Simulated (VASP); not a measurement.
# Si2P (Cmmm) in VASP: a series of runs

Si2P is run at these levels: PBE; tasks: single point.

Everything below comes from runs of VASP 6.6.1. Logs are shortened: lines on timing, memory, paths and dates and some standing lists are left out, and cuts for length are marked.

**1. The cell of the first run**

It takes space group Cmmm (No. 65, orthorhombic). The conventional cell has a = 4.995 Å, b = 5.741 Å, c = 3.450 Å, α = 90.00°, β = 90.00°, γ = 90.00°. Within 3.1 Å of Si (site symmetry m2m) lie 2 P at 2.38 Å and 3 Si at 2.46 to 2.53 Å. Within 3.1 Å of P (site symmetry mmm) lie 4 Si at 2.38 Å.

The cell was generated, and may not be a known phase.

**2. Single point, PBE**

Input file INCAR:

```
SYSTEM = Si2P
ALGO = Normal
EDIFF = 1E-6
ENCUT = 500
GGA = PE
GGA_COMPAT = .FALSE.
ISIF = 2
ISMEAR = 0
LASPH = .TRUE.
LCHARG = .FALSE.
LREAL = .FALSE.
LWAVE = .FALSE.
NBANDS = 14
NELM = 120
PREC = Accurate
SIGMA = 0.2
```

Input file KPOINTS:

```
k-points
0
G
  6 6 6
  0 0 0
```

Input file POSCAR:

```
Si2P
1.0
    2.4972810066     -2.8706677178      0.0000000000
    2.4972810066      2.8706677178      0.0000000000
    0.0000000000      0.0000000000      3.4501315742
Si P
2 1
Direct
    0.2142313583      0.7857686417      0.5000000000
    0.7857686417      0.2142313583      0.5000000000
    0.5000000000      0.5000000000      0.0000000000
```

Potentials or basis: VASP PAW PBE potentials, release 64 (Si, P).

Started as:

```sh
cat potpaw_PBE.64/Si/POTCAR potpaw_PBE.64/P/POTCAR > POTCAR
mpirun -np 1 vasp_std > vasp.out
```

OUTCAR:

```text
SYSTEM = Si2P
   EDIFF = 1E-6
   ENCUT = 500
   GGA = PE
   ISIF = 2
   ISMEAR = 0
   LASPH = .TRUE.
   LREAL = .FALSE.
   NELM = 120
   PREC = Accurate

 ion  position               nearest neighbor table
   1  0.214  0.786  0.500-   3 2.38   3 2.38   2 2.46   2 2.53   2 2.53
   2  0.786  0.214  0.500-   3 2.38   3 2.38   1 2.46   1 2.53   1 2.53
   3  0.500  0.500  0.000-   1 2.38   2 2.38   1 2.38   2 2.38

  LATTYP: Found a base centered orthorhombic cell.
 ALAT       =     4.9945620132
 B/A-ratio  =     1.1495172991
 C/A-ratio  =     0.6907776027

  Lattice vectors:

 A1 = (   2.4972810066,  -2.8706677178,   0.0000000000)
 A2 = (   2.4972810066,   2.8706677178,   0.0000000000)
 A3 = (   0.0000000000,   0.0000000000,   3.4501315742)

Analysis of symmetry for initial positions (statically):
=====================================================================
 Subroutine PRICEL returns:
 Original cell was already a primitive cell.

 Routine SETGRP: Setting up the symmetry group for a
 base centered orthorhombic supercell.

 Subroutine GETGRP returns: Found  8 space group operations
 (whereof  8 operations were pure point group operations)
 out of a pool of  8 trial point group operations.

The static configuration has the point symmetry D_2h.

Analysis of symmetry for dynamics (positions and initial velocities):
=====================================================================
 Subroutine PRICEL returns:
 Original cell was already a primitive cell.

 Routine SETGRP: Setting up the symmetry group for a
 base centered orthorhombic supercell.

 Subroutine GETGRP returns: Found  8 space group operations
 (whereof  8 operations were pure point group operations)
 out of a pool of  8 trial point group operations.

The dynamic configuration has the point symmetry D_2h.

 Subroutine INISYM returns: Found  8 space group operations
 (whereof  8 operations are pure point group operations),
 and found     1 'primitive' translations

----------------------------------------------------------------------------------------

                                     Primitive cell

  volume of cell :      49.4670

  direct lattice vectors                    reciprocal lattice vectors
     2.497281007 -2.870667718  0.000000000     0.200217756 -0.174175505  0.000000000
     2.497281007  2.870667718  0.000000000     0.200217756  0.174175505  0.000000000
     0.000000000  0.000000000  3.450131574     0.000000000  0.000000000  0.289844019

  length of vectors
     3.804884436  3.804884436  3.450131574     0.265375689  0.265375689  0.289844019

  position of ions in fractional coordinates (direct lattice)
     0.214231358  0.785768642  0.500000000
     0.785768642  0.214231358  0.500000000
     0.500000000  0.500000000  0.000000000

  ion indices of the primitive-cell ions
   primitive index   ion index
                 1           1
                 2           2
                 3           3

----------------------------------------------------------------------------------------

 KPOINTS: k-points

Automatic generation of k-mesh.
 Grid dimensions read from file:
 generate k-points for:    6    6    6

 Generating k-lattice:

  Cartesian coordinates                     Fractional coordinates (reciprocal lattice)
     0.033369626 -0.029029251  0.000000000     0.166666667  0.000000000  0.000000000
     0.033369626  0.029029251  0.000000000     0.000000000  0.166666667  0.000000000
     0.000000000  0.000000000  0.048307336     0.000000000  0.000000000  0.166666667

  Length of vectors
     0.044229282  0.044229282  0.048307336

  Shift w.r.t. Gamma in fractional coordinates (k-lattice)
     0.000000000  0.000000000  0.000000000

 Subroutine IBZKPT returns following result:
 ===========================================

 Found     52 irreducible k-points:

 Following reciprocal coordinates:
            Coordinates               Weight
  0.000000  0.000000  0.000000      1.000000
  0.166667  0.000000  0.000000      4.000000
  0.333333  0.000000  0.000000      4.000000
  0.500000  0.000000  0.000000      2.000000
  0.166667  0.166667  0.000000      2.000000
  0.333333  0.166667  0.000000      4.000000
[... 16 lines left out ...]
  0.333333  0.333333  0.166667      4.000000
  0.500000  0.333333  0.166667      8.000000
 [... further k-points ...]
   k-points           NKPTS =     52   k-points in BZ     NKDIM =     52   number of bands    NBANDS=     14
   number of dos      NEDOS =    301   number of ions     NIONS =      3
   total plane-waves  NPLWV =  21952
   dimension x,y,z NGX =    28 NGY =   28 NGZ =   28
   dimension x,y,z NGXF=    56 NGYF=   56 NGZF=   56
   ions per type =               2   1
   NGX,Y,Z   is equivalent  to a cutoff of  12.23, 12.23, 13.49 a.u.
   NGXF,Y,Z  is equivalent  to a cutoff of  24.47, 24.47, 26.98 a.u.
 SYSTEM =  Si2P
   PREC   = accura    normal or accurate (medium, high low for compatibility)
   ISTART =      0    job   : 0-new  1-cont  2-samecut
   ICHARG =      2    charge: 1-file 2-atom 10-const
   ISPIN  =      1    spin polarized calculation?
   LNONCOLLINEAR =      F non collinear calculations
   LSORBIT =      F    spin-orbit coupling
   LASPH  =      T    aspherical Exc in radial PAW
   ENCUT  =  500.0 eV  36.75 Ry    6.06 a.u.   6.94  6.94  6.29*2*pi/ulx,y,z
   NELM   =    120;   NELMIN=  2; NELMDL= -5     # of ELM steps
   EDIFF  = 0.1E-05   stopping-criterion for ELM
   LREAL  =      F    real-space projection
   EDIFFG = 0.1E-04   stopping-criterion for IOM
   NSW    =      0    number of steps for IOM
   IBRION =     -1    ionic relax: 0-MD 1-quasi-New 2-CG
   NFREE  =      0    steps in history (QN), initial steepest desc. (CG)
   ISIF   =      2    stress and relaxation
   ISYM   =      2    0-nonsym 1-usesym 2-fastsym
   POTIM  = 0.5000    time-step for ionic-motion
   TEBEG  =    0.0;   TEEND  =   0.0 temperature during run
   PSTRESS=    0.0 pullay stress
   NELECT =      13.0000    total number of electrons
   NUPDOWN=      -1.0000    fix difference up-down
   EMIN   =  10.00;   EMAX   =-10.00  energy-range for DOS
   EFERMI =   0.00;   METHOD = LEGACY
   ISMEAR =     0;   SIGMA  =   0.20  broadening in eV -4-tet -1-fermi 0-gaus
   EFERMI_NEDOS =   21; number of points for ismear=-14 and -15
   IALGO  =     38    algorithm
   IMIX   =      4    mixing-type and parameters
     AMIX     =   0.40;   BMIX     =  1.00
     AMIX_MAG =   1.60;   BMIX_MAG =  1.00
  volume/ion in A,a.u.               =      16.49       111.27
  Fermi-wavevector in a.u.,A,eV,Ry     =   1.048618  1.981601 14.960961  1.099600
  Thomas-Fermi vector in A             =   2.183547
   LORBIT       =      0    0 simple, 1 ext, 2 COOP (PROOUT), +10 PAW based schemes
   GGA     = PE    functional components
   LHFCALC =     F    Hartree Fock is set to
   AEXX    =    0.0000 exact exchange contribution
   IVDW    =     0    specifies the selected vdW correction
   LEPSILON=     F    determine dielectric tensor
   LRPA    =     F    only Hartree local field effects (RPA)
 non-spin polarized calculation
 Gauss-broadening in eV      SIGMA  =   0.20
  energy-cutoff  :      500.00
  volume of cell :       49.47
 maximum number of plane-waves:      1272
   NGX = 13   NGY = 13   NGZ = 13

 number of electron      12.9999999 magnetization

 Free energy of the ion-electron system (eV)
  ---------------------------------------------------
  ext. energy  EPLUGINS =         0.00000000
  ---------------------------------------------------
  free energy    TOTEN  =       -15.18403408 eV

  energy without entropy =      -15.16789637  energy(sigma->0) =      -15.17596522

 E-fermi :   8.1390     XC(G=0): -10.5598

 val. band max:        8.0246403048   @ k =   0.5000   0.1667   0.1667
 cond. band min:       8.1474610142   @ k =  -0.1667   0.1667   0.0000
 fundamental gap:      0.1228207094
 Fermi energy:         8.1390230749

 k-point     1 :       0.0000    0.0000    0.0000
  band No.  band energies     occupation
      1      -6.2194      2.00000
      2       2.0286      2.00000
      3       2.5682      2.00000
      4       4.6372      2.00000
      5       4.8783      2.00000
      6       5.8400      2.00000
      7       7.9878      1.71502
      8      10.9302      0.00000
      9      11.8204      0.00000
     10      12.2491      0.00000
     11      13.1588      0.00000
     12      14.0240      0.00000
     13      15.8320      0.00000
     14      17.2099      0.00000

 k-point     2 :       0.1667    0.0000    0.0000
  band No.  band energies     occupation
      1      -5.9858      2.00000
      2       0.5643      2.00000
      3       2.9963      2.00000
      4       4.8251      2.00000
      5       4.9258      2.00000
      6       7.1402      2.00000
      7       7.9371      1.84671
      8       9.8355      0.00000
      9      11.0974      0.00000
     10      12.6931      0.00000
     11      13.8184      0.00000
     12      14.0671      0.00000
     13      14.8317      0.00000
     14      16.9948      0.00000

 k-point     3 :       0.3333    0.0000    0.0000
  band No.  band energies     occupation
      1      -5.3533      2.00000
      2      -1.3373      2.00000
      3       3.5781      2.00000
      4       5.1164      2.00000
      5       5.3040      2.00000
      6       7.1858      2.00000
      7       8.5659      0.00254
      8       9.5821      0.00000
      9       9.8197      0.00000
     10      11.4661      0.00000
     11      14.1821      0.00000
     12      14.6154      0.00000
     13      16.2762      0.00000
     14      17.0664      0.00000

 k-point     4 :       0.5000    0.0000    0.0000
  band No.  band energies     occupation
      1      -4.8339      2.00000
      2      -2.3171      2.00000
      3       4.3390      2.00000
      4       4.5297      2.00000
      5       5.6424      2.00000
      6       7.2779      2.00000
      7       8.8555      0.00000
      8       8.9849      0.00000
      9       9.9329      0.00000
     10      10.0909      0.00000
     11      15.2905      0.00000
     12      16.1289      0.00000
     13      16.2408      0.00000
     14      17.4201      0.00000

 k-point     5 :       0.1667    0.1667    0.0000
  band No.  band energies     occupation
      1      -5.7075      2.00000
      2       0.6404      2.00000
      3       0.8454      2.00000
      4       5.0378      2.00000
      5       6.9372      2.00000
      6       7.3663      2.00000
      7       8.3904      0.07544
      8      11.0212      0.00000
      9      11.0786      0.00000
     10      11.7544      0.00000
     11      12.2396      0.00000
[... 276 lines left out ...]
 k-point    22 :      -0.1667    0.1667    0.1667
  band No.  band energies     occupation
      1      -5.4818      2.00000
      2       0.2311      2.00000
      3       2.6967      2.00000
      4       3.4279      2.00000
      5       5.3903      2.00000
      6       7.2571      2.00000
      7       8.1516      0.92893
      8       8.9090      0.00000
      9      11.3206      0.00000
     10      12.4621      0.00000
     11      13.5611      0.00000
     12      14.4789      0.00000
     13      15.5916      0.00000
     14      17.1090      0.00000

 k-point    23 :       0.3333    0.3333    0.1667
  band No.  band energies     occupation
      1      -4.1384      2.00000
      2      -0.7763      2.00000
      3       0.0349      2.00000
      4       3.8330      2.00000
      5       4.9718      2.00000
      6       6.7286      2.00000
      7       8.4397      0.03351
      8      10.5635      0.00000
      9      11.5407      0.00000
     10      13.1951      0.00000
     11      14.4711      0.00000
     12      14.7788      0.00000
     13      15.9465      0.00000
     14      16.1188      0.00000

 k-point    24 :       0.5000    0.3333    0.1667
  band No.  band energies     occupation
      1      -3.8101      2.00000
      2      -1.3599      2.00000
      3       0.9290      2.00000
      4       3.0918      2.00000
      5       4.1670      2.00000
      6       6.4471      2.00000
      7       8.8166      0.00000
      8      10.3241      0.00000
      9      11.5115      0.00000
     10      13.0136      0.00000
     11      14.7261      0.00000
     12      15.0699      0.00000
     13      17.1407      0.00000
     14      17.5415      0.00000

 [... further k-points ...]

------------------------ aborting loop because EDIFF is reached ----------------------------------------

  FORCE on cell =-STRESS in cart. coord.  units (eV):
  Direction    XX          YY          ZZ          XY          YZ          ZX
  --------------------------------------------------------------------------------------
  -------------------------------------------------------------------------------------
  Total        0.1265462      0.0693475      0.0065990     -0.0000000      0.0000000      0.0000000
  in kB        4.0986757      2.2460800      0.2137334     -0.0000000      0.0000000      0.0000000
  external PRESSURE =       2.1861630 kB  Pullay stress =       0.0000000 kB

 VOLUME and BASIS-vectors are now :
 -----------------------------------------------------------------------------
  energy-cutoff  :      500.00
  volume of cell :       49.47
      direct lattice vectors                 reciprocal lattice vectors
     2.497281007 -2.870667718  0.000000000     0.200217756 -0.174175505  0.000000000
     2.497281007  2.870667718  0.000000000     0.200217756  0.174175505  0.000000000
     0.000000000  0.000000000  3.450131574     0.000000000  0.000000000  0.289844019

 POSITION                                       TOTAL-FORCE (eV/Angst)
 -----------------------------------------------------------------------------------
      2.49728      1.64069      1.72507         0.000000     -0.024265      0.000000
      2.49728     -1.64069      1.72507         0.000000      0.024265     -0.000000
      2.49728      0.00000      0.00000         0.000000      0.000000     -0.000000
 -----------------------------------------------------------------------------------
    total drift:                                0.000000      0.000000      0.000000

  FREE ENERGIE OF THE ION-ELECTRON SYSTEM (eV)
  ---------------------------------------------------
  free  energy   TOTEN  =       -15.1840340767 eV

  energy  without entropy=      -15.1678963707  energy(sigma->0) =      -15.17596522
```

Wall time 19 s (1 thread of Intel Xeon 8481C, shared host); peak memory 0.16 GiB.

Results:

| Property | Result |
| --- | --- |
| Free energy | -15.1840 eV |
| Pressure | 0.2 GPa |
| Largest force | 0.024 eV/Å |
| Band gap on the k mesh | zero (an odd number of electrons rules out a gap without spin polarisation) |

Forces in eV/Å, atoms in the order of the input:
```
Si   0.000 -0.024  0.000
Si   0.000  0.024  0.000
P    0.000  0.000  0.000
```

Stress tensor (GPa, compression positive):
```
0.41 0.00 0.00
0.00 0.22 0.00
0.00 0.00 0.02
```

Levels at points of the mesh, in eV from the Fermi level:
```csv
k point,band 2,band 3,band 4,band 5,band 6,band 7,band 8,band 9,band 10,band 11
"(0.00, 0.00, 0.00)",-6.11,-5.57,-3.50,-3.26,-2.30,-0.15,2.79,3.68,4.11,5.02
"(0.50, 0.00, 0.00)",-10.46,-3.80,-3.61,-2.50,-0.86,0.72,0.85,1.79,1.95,7.15
"(0.50, 0.50, 0.00)",-9.83,-7.32,-6.77,-1.68,0.93,1.62,1.78,2.65,3.95,5.73
"(0.00, 0.00, 0.50)",-11.43,-3.24,-3.19,-2.22,-2.08,-0.48,-0.18,1.83,2.94,4.81
"(0.50, 0.00, 0.50)",-9.32,-8.63,-6.14,-1.26,-1.11,-0.79,1.69,2.53,2.93,4.02
"(0.50, 0.50, 0.50)",-7.61,-7.43,-6.11,-6.02,-4.68,-3.08,-1.63,7.78,8.19,9.60
```

Caveat: an odd number of electrons without spin polarisation forces a metal; a magnetic or distorted state may lie lower.

**3. Single point, PBE**

This run uses another cell than the first one, of 16.43 Å³/atom.

Input file INCAR:

```
SYSTEM = Si2P
  ALGO = Normal
  EDIFF = 1E-6
  ENCUT = 500
  GGA = PE
  GGA_COMPAT = .False.
  ISIF = 2
  ISMEAR = 0
  LASPH = .True.
  LCHARG = .False.
  LREAL = .False.
  LWAVE = .False.
  NBANDS = 14
  NELM = 120
  PREC = Accurate
  SIGMA = 0.2
```

Input file KPOINTS:

```
k-points
0
Gamma
  5 5 6
  0 0 0
```

Input file POSCAR:

```
Si2P
1.0
    2.5008721255     -2.7266339103      0.0000000000
    2.5008721255      2.7266339103      0.0000000000
    0.0000000000      0.0000000000      3.6145468791
Si P
2 1
Direct
    0.0000000000      0.5000000000      0.5000000000
    0.5000000000      0.0000000000      0.5000000000
    0.5000000000      0.5000000000      0.0000000000
```

Potentials or basis: VASP PAW PBE potentials, release 64 (Si, P).

Started as:

```sh
cat potpaw_PBE.64/Si/POTCAR potpaw_PBE.64/P/POTCAR > POTCAR
mpirun -np 1 vasp_std > vasp.out
```

OUTCAR:

```text
SYSTEM = Si2P
   EDIFF = 1E-6
   ENCUT = 500
   GGA = PE
   ISIF = 2
   ISMEAR = 0
   LASPH = .True.
   LREAL = .False.
   NELM = 120
   PREC = Accurate

 ion  position               nearest neighbor table
   1  0.000  0.500  0.500-   2 2.50   2 2.50   3 2.59   3 2.59   3 2.59   3 2.59   2 2.73   2 2.73

   2  0.500  0.000  0.500-   1 2.50   1 2.50   3 2.59   3 2.59   3 2.59   3 2.59   1 2.73   1 2.73

   3  0.500  0.500  0.000-   1 2.59   2 2.59   1 2.59   2 2.59   2 2.59   2 2.59   1 2.59   1 2.59

  LATTYP: Found a base centered orthorhombic cell.
[... 604 lines left out ...]

  FORCE on cell =-STRESS in cart. coord.  units (eV):
  Direction    XX          YY          ZZ          XY          YZ          ZX
  --------------------------------------------------------------------------------------
  -------------------------------------------------------------------------------------
  Total        0.1569331      0.0673179      0.0068263     -0.0000000      0.0000000      0.0000000
  in kB        5.1006214      2.1879595      0.2218689     -0.0000000      0.0000000      0.0000000
  external PRESSURE =       2.5034833 kB  Pullay stress =       0.0000000 kB

 VOLUME and BASIS-vectors are now :
 -----------------------------------------------------------------------------
  energy-cutoff  :      500.00
  volume of cell :       49.29
      direct lattice vectors                 reciprocal lattice vectors
     2.500872125 -2.726633910  0.000000000     0.199930254 -0.183376286  0.000000000
     2.500872125  2.726633910  0.000000000     0.199930254  0.183376286  0.000000000
     0.000000000  0.000000000  3.614546879     0.000000000  0.000000000  0.276659851

 POSITION                                       TOTAL-FORCE (eV/Angst)
 -----------------------------------------------------------------------------------
      1.25044      1.36332      1.80727         0.000000      0.000000      0.000000
      1.25044     -1.36332      1.80727         0.000000      0.000000      0.000000
      2.50087      0.00000      0.00000        -0.000000     -0.000000      0.000000
 -----------------------------------------------------------------------------------
    total drift:                                0.000000      0.000000      0.000000

  FREE ENERGIE OF THE ION-ELECTRON SYSTEM (eV)
  ---------------------------------------------------
  free  energy   TOTEN  =       -14.9894947413 eV

  energy  without entropy=      -14.9590863340  energy(sigma->0) =      -14.97429054
```

Run time: 14 s. Hardware: 1 thread of Intel Xeon (Emerald Rapids), shared host; peak memory 0.16 GiB.

What came out:

| Property | Result |
| --- | --- |
| Free energy | -14.9895 eV |
| Pressure | 0.3 GPa |
| Band gap on the k mesh | zero (an odd number of electrons rules out a gap without spin polarisation) |

Caveat: an odd number of electrons without spin polarisation forces a metal; a magnetic or distorted state may lie lower.

The gap in the log of VASP goes by the Fermi energy; the results here count the filled bands.